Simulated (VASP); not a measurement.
# BaTiO3 (Pm-3m) in VASP: single point with PBEsol

Aim: the single point of BaTiO3 with PBEsol.

Program: VASP 6.6.1. These are calculated values, not measurements. Logs are shortened: lines on timing, memory, paths and dates and some standing lists are left out, and cuts for length are marked.

## Step 1: The cell of the first run

Symmetry: Pm-3m, No. 221, cubic system. Conventional cell: a = 3.970 Å, b = 3.970 Å, c = 3.970 Å, α = 90.00°, β = 90.00°, γ = 90.00°. Within 3.7 Å of Ba (site symmetry m-3m) lie 12 O at 2.81 Å and 8 Ti at 3.44 Å. Ti (site symmetry m-3m) has 6 O at 1.98 Å within 2.6 Å. Within 2.6 Å of O (site symmetry 4/mmm) lie 2 Ti at 1.98 Å.

## Step 2: Single point, PBEsol

INCAR reads:

```
PREC     = Accurate       # precision mode
ENCUT    = 600            # plane-wave cutoff, eV
EDIFF    = 1E-6           # SCF threshold, eV
ISMEAR   = 0              # smearing method
SIGMA    = 0.02           # smearing width, eV
LREAL    = F              # projectors in reciprocal space
LASPH    = T              # aspherical terms in the spheres
NELM     = 120            # most SCF steps
ALGO     = Normal         # electronic algorithm
ISIF     = 2              # what is computed and relaxed
LWAVE    = F              # write WAVECAR
LCHARG   = F              # write CHGCAR
GGA      = PS             # functional
NBANDS   = 28             # bands
GGA_COMPAT= F
```

KPOINTS reads:

```
regular mesh
0
Gamma
  9 9 9
```

POSCAR reads:

```
BaTiO3
1.0
    2.8071301927      1.6206973724      2.2920236189
   -2.8071301927      1.6206973724      2.2920236189
    0.0000000000     -3.2413947448      2.2920236189
Ba Ti O
1 1 3
Direct
    0.0001460400      0.0001460400      0.0001460400
    0.5001460400      0.5001460400      0.5001460400
    0.5001460400      1.0001460400      0.5001460400
    0.5001460400      0.5001460400      1.0001460400
    1.0001460400      0.5001460400      0.5001460400
```

Potentials or basis: VASP PAW PBE potentials, release 64 (Ba_sv, Ti_sv, O).

Started as:

```bash
$ cat potpaw_PBE.64/Ba_sv/POTCAR potpaw_PBE.64/Ti_sv/POTCAR potpaw_PBE.64/O/POTCAR > POTCAR
$ mpirun -np 1 vasp_std > vasp.out
```

OUTCAR:

```text
PREC = Accurate
   ENCUT = 600
   EDIFF = 1E-6
   ISMEAR = 0
   LREAL = F
   LASPH = T
   NELM = 120
   ISIF = 2
   GGA = PS

 ion  position               nearest neighbor table
   1  0.000  0.000  0.000-   3 2.81   5 2.81   5 2.81   3 2.81   4 2.81   4 2.81   4 2.81   4 2.81
                             3 2.81   5 2.81   3 2.81   5 2.81   2 3.44   2 3.44   2 3.44   2 3.44
   2  0.500  0.500  0.500-   4 1.98   4 1.98   5 1.98   3 1.98   3 1.98   5 1.98   1 3.44   1 3.44
                             1 3.44   1 3.44   1 3.44   1 3.44   1 3.44   1 3.44
   3  0.500  0.000  0.500-   2 1.98   2 1.98   1 2.81   1 2.81   1 2.81   1 2.81
   4  0.500  0.500  0.000-   2 1.98   2 1.98   1 2.81   1 2.81   1 2.81   1 2.81
   5  0.000  0.500  0.500-   2 1.98   2 1.98   1 2.81   1 2.81   1 2.81   1 2.81

  LATTYP: Found a simple cubic cell.
 ALAT       =     3.9698881799

  Lattice vectors:

 A1 = (   2.8071301927,   1.6206973724,   2.2920236189)
 A2 = (  -2.8071301927,   1.6206973724,   2.2920236189)
 A3 = (   0.0000000000,  -3.2413947448,   2.2920236189)

Analysis of symmetry for initial positions (statically):
=====================================================================
 Subroutine PRICEL returns:
 Original cell was already a primitive cell.

 Routine SETGRP: Setting up the symmetry group for a
 simple cubic supercell.

 Subroutine GETGRP returns: Found 48 space group operations
 (whereof  6 operations were pure point group operations)
 out of a pool of 48 trial point group operations.

The static configuration has the point symmetry C_3v.
 The point group associated with its full space group is O_h .

Analysis of symmetry for dynamics (positions and initial velocities):
=====================================================================
 Subroutine PRICEL returns:
 Original cell was already a primitive cell.

 Routine SETGRP: Setting up the symmetry group for a
 simple cubic supercell.

 Subroutine GETGRP returns: Found 48 space group operations
 (whereof  6 operations were pure point group operations)
 out of a pool of 48 trial point group operations.

The dynamic configuration has the point symmetry C_3v.
 The point group associated with its full space group is O_h .

 Subroutine INISYM returns: Found 48 space group operations
 (whereof  6 operations are pure point group operations),
 and found     1 'primitive' translations

[... 99 lines left out ...]
   NELM   =    120;   NELMIN=  2; NELMDL= -5     # of ELM steps
   EDIFF  = 0.1E-05   stopping-criterion for ELM
   LREAL  =      F    real-space projection
   EDIFFG = 0.1E-04   stopping-criterion for IOM
   NSW    =      0    number of steps for IOM
   IBRION =     -1    ionic relax: 0-MD 1-quasi-New 2-CG
   NFREE  =      0    steps in history (QN), initial steepest desc. (CG)
   ISIF   =      2    stress and relaxation
   ISYM   =      2    0-nonsym 1-usesym 2-fastsym
   POTIM  = 0.5000    time-step for ionic-motion
   TEBEG  =    0.0;   TEEND  =   0.0 temperature during run
   PSTRESS=    0.0 pullay stress
   NELECT =      40.0000    total number of electrons
   NUPDOWN=      -1.0000    fix difference up-down
   EMIN   =  10.00;   EMAX   =-10.00  energy-range for DOS
   EFERMI =   0.00;   METHOD = LEGACY
   ISMEAR =     0;   SIGMA  =   0.02  broadening in eV -4-tet -1-fermi 0-gaus
   EFERMI_NEDOS =   21; number of points for ismear=-14 and -15
   IALGO  =     38    algorithm
   IMIX   =      4    mixing-type and parameters
     AMIX     =   0.40;   BMIX     =  1.00
     AMIX_MAG =   1.60;   BMIX_MAG =  1.00
  volume/ion in A,a.u.               =      12.51        84.44
  Fermi-wavevector in a.u.,A,eV,Ry     =   1.410316  2.665112 27.061884  1.988992
  Thomas-Fermi vector in A             =   2.532283
   LORBIT       =      0    0 simple, 1 ext, 2 COOP (PROOUT), +10 PAW based schemes
   GGA     = PS    functional components
   LHFCALC =     F    Hartree Fock is set to
   AEXX    =    0.0000 exact exchange contribution
   IVDW    =     0    specifies the selected vdW correction
   LEPSILON=     F    determine dielectric tensor
   LRPA    =     F    only Hartree local field effects (RPA)
 non-spin polarized calculation
 Gauss-broadening in eV      SIGMA  =   0.02
  energy-cutoff  :      600.00
  volume of cell :       62.57
 maximum number of plane-waves:      2103
 NGX is ok and might be reduce to    32

 number of electron      39.9999985 magnetization

 Free energy of the ion-electron system (eV)
  ---------------------------------------------------
  ext. energy  EPLUGINS =         0.00000000
  ---------------------------------------------------
  free energy    TOTEN  =       -41.98240012 eV

  energy without entropy =      -41.98240012  energy(sigma->0) =      -41.98240012

 E-fermi :   4.0995     XC(G=0): -11.6474

 val. band max:        3.8420090295   @ k =   0.4444   0.4444   0.4444
 cond. band min:       5.6268919529   @ k =   0.0000   0.0000   0.0000
 fundamental gap:      1.7848829234
 Fermi energy:         4.0995219581

 k-point     1 :       0.0000    0.0000    0.0000
  band No.  band energies     occupation
      1     -52.3846      2.00000
      2     -28.7233      2.00000
      3     -28.7233      2.00000
      4     -28.7233      2.00000
      5     -20.8238      2.00000
      6     -12.9896      2.00000
[... 733 lines left out ...]
     27      12.1888      0.00000
     28      12.8612      0.00000

 [... further k-points ...]

------------------------ aborting loop because EDIFF is reached ----------------------------------------

  FORCE on cell =-STRESS in cart. coord.  units (eV):
  Direction    XX          YY          ZZ          XY          YZ          ZX
  --------------------------------------------------------------------------------------
  -------------------------------------------------------------------------------------
  Total        0.7264697      0.7264697      0.7264769     -0.0000000     -0.0000000     -0.0000000
  in kB       18.6034392     18.6034392     18.6036245     -0.0000000     -0.0000000     -0.0000000
  external PRESSURE =      18.6035010 kB  Pullay stress =       0.0000000 kB

 VOLUME and BASIS-vectors are now :
 -----------------------------------------------------------------------------
  energy-cutoff  :      600.00
  volume of cell :       62.57
      direct lattice vectors                 reciprocal lattice vectors
     2.807130193  1.620697372  2.292023619     0.178117852  0.102836390  0.145431893
    -2.807130193  1.620697372  2.292023619    -0.178117852  0.102836390  0.145431893
     0.000000000 -3.241394745  2.292023619     0.000000000 -0.205672780  0.145431893

 POSITION                                       TOTAL-FORCE (eV/Angst)
 -----------------------------------------------------------------------------------
      0.00000      0.00000      0.00100        -0.000000      0.000000     -0.000000
      0.00000      0.00000      3.43904        -0.000000      0.000000     -0.000000
      1.40357     -0.81035      2.29303         0.000000      0.000000      0.000000
      0.00000      1.62070      2.29303        -0.000000     -0.000000     -0.000000
     -1.40357     -0.81035      2.29303         0.000000      0.000000      0.000000
 -----------------------------------------------------------------------------------
    total drift:                               -0.000000     -0.000000     -0.000016

  FREE ENERGIE OF THE ION-ELECTRON SYSTEM (eV)
  ---------------------------------------------------
  free  energy   TOTEN  =       -41.9824001155 eV

  energy  without entropy=      -41.9824001155  energy(sigma->0) =      -41.98240012
```

It took 56 s on 1 thread of Intel Xeon 8481C, shared host; peak memory 0.23 GiB.

Results:

- Free energy: -41.9824 eV
- Pressure: 1.9 GPa
- Band gap on the k mesh: 1.78 eV (least direct gap 1.87 eV)

Levels at points of the mesh, in eV from the valence-band top:
```csv
k point,band 18,band 19,band 20,band 21,band 22,band 23
"(0.00, 0.00, 0.00)",-0.08,-0.08,-0.08,1.78,1.78,1.78
```

Caveat: the PAW data sets were made with another functional, which shifts forces and pressure a little; spin-orbit coupling is left out, which moves the levels of the heavy elements; an odd mesh through Γ misses points on the zone boundary, where band edges can lie.
